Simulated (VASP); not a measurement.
# MoSeS in VASP: single point with PBEsol+D4

Aim: the single point of MoSeS with PBEsol+D4.

Program: VASP 6.6.1. These are calculated values, not measurements. Logs are shortened: lines on timing, memory, paths and dates and some standing lists are left out, and cuts for length are marked.

## (1) The cell of the first run

The cell holds a slab with vacuum, 3 atoms: a = 3.185 Å, b = 3.185 Å, c = 32.828 Å, α = 90.00°, β = 90.00°, γ = 120.00°.

## (2) Single point, PBEsol+D4

INCAR reads:

```
SYSTEM = MoSeS
PREC = Accurate
ENCUT = 400
EDIFF = 1E-6
ISMEAR = 0
SIGMA = 0.04
LREAL = .FALSE.
LASPH = .TRUE.
NELM = 120
ALGO = Normal
ISIF = 2
LWAVE = .FALSE.
LCHARG = .TRUE.
LDIPOL = .TRUE.
IDIPOL = 3
DIPOL = 0.5 0.5 0.702
GGA = PS
IVDW = 13
LELF = .TRUE.
LVHAR = .TRUE.
LVACPOTAV = .TRUE.
NBANDS = 20
GGA_COMPAT = .FALSE.
NELMDL = -8
```

KPOINTS reads:

```
Automatic mesh
0
G
  12 12 1
  0 0 0
```

POSCAR reads:

```
MoSeS
1.0
    3.1854252576      0.0000000000      0.0000000000
   -1.5927126288      2.7586591950      0.0000000000
    0.0000000000      0.0000000000     32.8281897116
S Mo Se
1 1 1
Direct
    0.6666666667      0.3333333333      0.6518169425
    0.3333333333      0.6666666667      0.7017130425
    0.6666666667      0.3333333333      0.7532369246
```

Potentials or basis: VASP PAW PBE potentials, release 64 (S, Mo_sv, Se).

Command:

```
$ cat potpaw_PBE.64/S/POTCAR potpaw_PBE.64/Mo_sv/POTCAR potpaw_PBE.64/Se/POTCAR > POTCAR
$ mpirun -np 1 vasp_std > vasp.out
```

OUTCAR:

```text
SYSTEM = MoSeS
   PREC = Accurate
   ENCUT = 400
   EDIFF = 1E-6
   ISMEAR = 0
   LREAL = .FALSE.
   LASPH = .TRUE.
   NELM = 120
   ISIF = 2
   GGA = PS
   IVDW = 13
   NELMDL = -8

 ion  position               nearest neighbor table
   1  0.667  0.333  0.652-   2 2.46   2 2.46   2 2.46
   2  0.333  0.667  0.702-   1 2.46   1 2.46   1 2.46   3 2.50   3 2.50   3 2.50
   3  0.667  0.333  0.753-   2 2.50   2 2.50   2 2.50

  LATTYP: Found a hexagonal cell.
 ALAT       =     3.1854252576
 C/A-ratio  =    10.3057479165

  Lattice vectors:

 A1 = (   3.1854252576,   0.0000000000,   0.0000000000)
 A2 = (  -1.5927126288,   2.7586591950,   0.0000000000)
 A3 = (   0.0000000000,   0.0000000000,  32.8281897116)

Analysis of symmetry for initial positions (statically):
=====================================================================
 Subroutine PRICEL returns:
 Original cell was already a primitive cell.

 Routine SETGRP: Setting up the symmetry group for a
 hexagonal supercell.

 Subroutine GETGRP returns: Found  6 space group operations
 (whereof  6 operations were pure point group operations)
 out of a pool of 24 trial point group operations.

The static configuration has the point symmetry C_3v.

Analysis of symmetry for dynamics (positions and initial velocities):
=====================================================================
 Subroutine PRICEL returns:
 Original cell was already a primitive cell.

 Routine SETGRP: Setting up the symmetry group for a
 hexagonal supercell.

 Subroutine GETGRP returns: Found  6 space group operations
 (whereof  6 operations were pure point group operations)
 out of a pool of 24 trial point group operations.

The dynamic configuration has the point symmetry C_3v.

 Subroutine INISYM returns: Found  6 space group operations
 (whereof  6 operations are pure point group operations),
 and found     1 'primitive' translations

----------------------------------------------------------------------------------------

                                     Primitive cell

  volume of cell :     288.4778

  direct lattice vectors                    reciprocal lattice vectors
     3.185425258  0.000000000  0.000000000     0.313929827  0.181247470  0.000000000
    -1.592712629  2.758659195  0.000000000     0.000000000  0.362494940  0.000000000
     0.000000000  0.000000000 32.828189712     0.000000000  0.000000000  0.030461625

  length of vectors
     3.185425258  3.185425258 32.828189712     0.362494940  0.362494940  0.030461625

  position of ions in fractional coordinates (direct lattice)
     0.666666667  0.333333333  0.651816942
     0.333333333  0.666666667  0.701713043
     0.666666667  0.333333333  0.753236925

  ion indices of the primitive-cell ions
   primitive index   ion index
                 1           1
                 2           2
                 3           3

----------------------------------------------------------------------------------------

 KPOINTS: Automatic mesh

Automatic generation of k-mesh.
 Grid dimensions read from file:
 generate k-points for:   12   12    1

 Generating k-lattice:

  Cartesian coordinates                     Fractional coordinates (reciprocal lattice)
     0.026160819  0.015103956  0.000000000     0.083333333  0.000000000  0.000000000
     0.000000000  0.030207912  0.000000000     0.000000000  0.083333333  0.000000000
     0.000000000  0.000000000  0.030461625     0.000000000  0.000000000  1.000000000

  Length of vectors
     0.030207912  0.030207912  0.030461625

  Shift w.r.t. Gamma in fractional coordinates (k-lattice)
     0.000000000  0.000000000  0.000000000

 Subroutine IBZKPT returns following result:
 ===========================================

 Found     19 irreducible k-points:

 Following reciprocal coordinates:
            Coordinates               Weight
  0.000000  0.000000  0.000000      1.000000
  0.083333  0.000000  0.000000      6.000000
  0.166667 -0.000000  0.000000      6.000000
  0.250000  0.000000  0.000000      6.000000
  0.333333  0.000000  0.000000      6.000000
  0.416667  0.000000  0.000000      6.000000
[... 11 lines left out ...]
  0.333333  0.250000  0.000000     12.000000
  0.333333  0.333333  0.000000      2.000000
   k-points           NKPTS =     19   k-points in BZ     NKDIM =     19   number of bands    NBANDS=     20
   number of dos      NEDOS =    301   number of ions     NIONS =      3
   total plane-waves  NPLWV = 124416
   dimension x,y,z NGX =    24 NGY =   24 NGZ =  216
   dimension x,y,z NGXF=    48 NGYF=   48 NGZF=  432
   ions per type =               1   1   1
   NGX,Y,Z   is equivalent  to a cutoff of  12.53, 12.53, 10.94 a.u.
   NGXF,Y,Z  is equivalent  to a cutoff of  25.05, 25.05, 21.88 a.u.
 SYSTEM =  MoSeS
   PREC   = accura    normal or accurate (medium, high low for compatibility)
   ISTART =      0    job   : 0-new  1-cont  2-samecut
   ICHARG =      2    charge: 1-file 2-atom 10-const
   ISPIN  =      1    spin polarized calculation?
   LNONCOLLINEAR =      F non collinear calculations
   LSORBIT =      F    spin-orbit coupling
   LASPH  =      T    aspherical Exc in radial PAW
   ENCUT  =  400.0 eV  29.40 Ry    5.42 a.u.   5.19  5.19 53.53*2*pi/ulx,y,z
   NELM   =    120;   NELMIN=  2; NELMDL= -8     # of ELM steps
   EDIFF  = 0.1E-05   stopping-criterion for ELM
   LREAL  =      F    real-space projection
   EDIFFG = 0.1E-04   stopping-criterion for IOM
   NSW    =      0    number of steps for IOM
   IBRION =     -1    ionic relax: 0-MD 1-quasi-New 2-CG
   NFREE  =      0    steps in history (QN), initial steepest desc. (CG)
   ISIF   =      2    stress and relaxation
   ISYM   =      2    0-nonsym 1-usesym 2-fastsym
   POTIM  = 0.5000    time-step for ionic-motion
   TEBEG  =    0.0;   TEEND  =   0.0 temperature during run
   PSTRESS=    0.0 pullay stress
   NELECT =      26.0000    total number of electrons
   NUPDOWN=      -1.0000    fix difference up-down
   EMIN   =  10.00;   EMAX   =-10.00  energy-range for DOS
   EFERMI =   0.00;   METHOD = LEGACY
   ISMEAR =     0;   SIGMA  =   0.04  broadening in eV -4-tet -1-fermi 0-gaus
   EFERMI_NEDOS =   21; number of points for ismear=-14 and -15
   IALGO  =     38    algorithm
   IMIX   =      4    mixing-type and parameters
     AMIX     =   0.40;   BMIX     =  1.00
     AMIX_MAG =   1.60;   BMIX_MAG =  1.00
  volume/ion in A,a.u.               =      96.16       648.91
  Fermi-wavevector in a.u.,A,eV,Ry     =   0.733998  1.387056  7.330190  0.538754
  Thomas-Fermi vector in A             =   1.826844
   LORBIT       =      0    0 simple, 1 ext, 2 COOP (PROOUT), +10 PAW based schemes
   GGA     = PS    functional components
   LHFCALC =     F    Hartree Fock is set to
   AEXX    =    0.0000 exact exchange contribution
   IVDW    =    13    specifies the selected vdW correction
   LEPSILON=     F    determine dielectric tensor
   LRPA    =     F    only Hartree local field effects (RPA)
 non-spin polarized calculation
 Gauss-broadening in eV      SIGMA  =   0.04
  energy-cutoff  :      400.00
  volume of cell :      288.48
 maximum number of plane-waves:      5278
 NGX is ok and might be reduce to    24
   NGX = 11   NGY = 11   NGZ =107

 number of electron      26.0000001 magnetization

 dipolmoment           0.000000      0.000000     -0.030785 electrons x Angstroem

 Free energy of the ion-electron system (eV)
  ---------------------------------------------------
  ext. energy  EPLUGINS =         0.00000000
  ---------------------------------------------------
  free energy    TOTEN  =       -22.38728790 eV

  energy without entropy =      -22.38728790  energy(sigma->0) =      -22.38728790

 E-fermi :  -2.9289     XC(G=0):  -2.4665

 val. band max:       -3.2002172572   @ k =   0.3333   0.3333   0.0000
 cond. band min:      -1.6267656933   @ k =   0.1667   0.1667   0.0000
 fundamental gap:      1.5734515639
 Fermi energy:        -2.9289263476

 k-point     1 :       0.0000    0.0000    0.0000
  band No.  band energies     occupation
      1     -63.9359      2.00000
      2     -38.1513      2.00000
      3     -37.8803      2.00000
      4     -37.8803      2.00000
      5     -17.6073      2.00000
      6     -16.2619      2.00000
[... 12 lines left out ...]
     19       2.1954      0.00000
     20       2.2991      0.00000

 k-point     2 :       0.0833    0.0000    0.0000
  band No.  band energies     occupation
      1     -63.9334      2.00000
      2     -38.1463      2.00000
      3     -37.9051      2.00000
      4     -37.8859      2.00000
      5     -17.5035      2.00000
      6     -16.2033      2.00000
[... 12 lines left out ...]
     19       2.3469      0.00000
     20       2.4533      0.00000

 k-point     3 :       0.1667   -0.0000    0.0000
  band No.  band energies     occupation
      1     -63.9266      2.00000
      2     -38.1326      2.00000
      3     -37.9728      2.00000
      4     -37.9014      2.00000
      5     -17.2061      2.00000
      6     -16.0349      2.00000
[... 12 lines left out ...]
     19       2.7609      0.00000
     20       2.8623      0.00000

 k-point     4 :       0.2500    0.0000    0.0000
  band No.  band energies     occupation
      1     -63.9174      2.00000
      2     -38.1141      2.00000
      3     -38.0641      2.00000
      4     -37.9226      2.00000
      5     -16.7603      2.00000
      6     -15.7813      2.00000
[... 12 lines left out ...]
     19       3.4210      0.00000
     20       3.4854      0.00000

 k-point     5 :       0.3333    0.0000    0.0000
  band No.  band energies     occupation
      1     -63.9081      2.00000
      2     -38.1544      2.00000
      3     -38.0951      2.00000
      4     -37.9438      2.00000
      5     -16.2527      2.00000
      6     -15.4888      2.00000
[... 12 lines left out ...]
     19       4.0993      0.00000
     20       4.2887      0.00000

 k-point     6 :       0.4167    0.0000    0.0000
  band No.  band energies     occupation
      1     -63.9013      2.00000
      2     -38.2193      2.00000
      3     -38.0815      2.00000
      4     -37.9591      2.00000
      5     -15.8289      2.00000
      6     -15.2321      2.00000
[... 12 lines left out ...]
     19       4.1672      0.00000
     20       4.2989      0.00000

 k-point     7 :       0.5000    0.0000    0.0000
  band No.  band energies     occupation
      1     -63.8989      2.00000
      2     -38.2429      2.00000
      3     -38.0765      2.00000
      4     -37.9648      2.00000
      5     -15.6617      2.00000
      6     -15.1218      2.00000
[... 12 lines left out ...]
     19       4.3207      0.00000
     20       4.5555      0.00000
[... 162 lines left out ...]
 k-point    15 :       0.3333    0.1667    0.0000
  band No.  band energies     occupation
      1     -63.8989      2.00000
      2     -38.1975      2.00000
      3     -38.0765      2.00000
      4     -38.0118      2.00000
      5     -15.6834      2.00000
      6     -15.1248      2.00000
[... 12 lines left out ...]
     19       4.8430      0.00000
     20       5.3021      0.00000

 k-point    16 :       0.4167    0.1667    0.0000
  band No.  band energies     occupation
      1     -63.8967      2.00000
      2     -38.2131      2.00000
      3     -38.0721      2.00000
      4     -38.0217      2.00000
      5     -15.5378      2.00000
      6     -15.0227      2.00000
[... 12 lines left out ...]
     19       5.4154      0.00000
     20       5.6250      0.00000

 k-point    17 :       0.2500    0.2500    0.0000
  band No.  band energies     occupation
      1     -63.8989      2.00000
      2     -38.1760      2.00000
      3     -38.0765      2.00000
      4     -38.0339      2.00000
      5     -15.6907      2.00000
      6     -15.1255      2.00000
[... 12 lines left out ...]
     19       4.7311      0.00000
     20       5.2075      0.00000

 k-point    18 :       0.3333    0.2500    0.0000
  band No.  band energies     occupation
      1     -63.8955      2.00000
      2     -38.1801      2.00000
      3     -38.0705      2.00000
      4     -38.0695      2.00000
      5     -15.4654      2.00000
      6     -14.9634      2.00000
[... 12 lines left out ...]
     19       4.6422      0.00000
     20       5.7277      0.00000

 k-point    19 :       0.3333    0.3333    0.0000
  band No.  band energies     occupation
      1     -63.8942      2.00000
      2     -38.1511      2.00000
      3     -38.1144      2.00000
      4     -38.0672      2.00000
      5     -15.3846      2.00000
      6     -14.8997      2.00000
[... 12 lines left out ...]
     19       3.8047      0.00000
     20       6.0864      0.00000

------------------------ aborting loop because EDIFF is reached ----------------------------------------

  DFT-D4 for vdW energy calculation

  Edisp (eV):   -0.53600

  FORCE on cell =-STRESS in cart. coord.  units (eV):
  Direction    XX          YY          ZZ          XY          YZ          ZX
  --------------------------------------------------------------------------------------
  -------------------------------------------------------------------------------------
  Total      -0.89621    -0.89621    -2.74514     0.00000     0.00000     0.00000
  in kB      -4.97746    -4.97746   -15.24621     0.00000     0.00000     0.00000
  external pressure =       -8.40 kB  Pullay stress =        0.00 kB

 VOLUME and BASIS-vectors are now :
 -----------------------------------------------------------------------------
  energy-cutoff  :      400.00
  volume of cell :      288.48
      direct lattice vectors                 reciprocal lattice vectors
     3.185425258  0.000000000  0.000000000     0.313929827  0.181247470  0.000000000
    -1.592712629  2.758659195  0.000000000     0.000000000  0.362494940  0.000000000
     0.000000000  0.000000000 32.828189712     0.000000000  0.000000000  0.030461625

 POSITION                                       TOTAL-FORCE (eV/Angst)
 -----------------------------------------------------------------------------------
      1.59271      0.91955     21.39797         0.000000      0.000000      1.649667
     -0.00000      1.83911     23.03597        -0.000000      0.000000     -1.686331
      1.59271      0.91955     24.72740         0.000000     -0.000000      0.036664
 -----------------------------------------------------------------------------------
    total drift:                                0.000000     -0.000000     -0.000337

  FREE ENERGIE OF THE ION-ELECTRON SYSTEM (eV)
  ---------------------------------------------------
  free  energy   TOTEN  =       -22.9232921654 eV

  energy  without entropy=      -22.9232921654  energy(sigma->0) =      -22.92329217

 vacuum level on the upper side and lower side of the slab         2.038         2.672
```

Wall time 1.9 min (1 thread of Intel Xeon 8481C, shared host); peak memory 0.36 GiB.

What came out:

```yaml
Free_energy: -22.9233 eV
Largest_force: 1.686 eV/Å
Band_gap_on_the_k_mesh: 1.57 eV (least direct gap 1.83 eV)
Dispersion_energy_per_atom: -0.179 eV
```

Forces on the atoms (eV/Å):
```
S    0.000  0.000  1.650
Mo   0.000  0.000 -1.686
Se   0.000  0.000  0.037
```

Levels at points of the mesh, in eV from the valence-band top:
| k point | band 10 | band 11 | band 12 | band 13 | band 14 | band 15 | band 16 | band 17 |
| --- | --- | --- | --- | --- | --- | --- | --- | --- |
| (0.00, 0.00, 0.00) | -2.14 | -1.06 | -1.06 | -0.47 | 2.70 | 2.70 | 3.35 | 3.35 |
| (0.50, 0.00, 0.00) | -2.81 | -2.13 | -0.76 | -0.58 | 2.28 | 2.60 | 3.64 | 4.12 |

Caveat: the PAW data sets were made with another functional, which shifts forces and pressure a little.
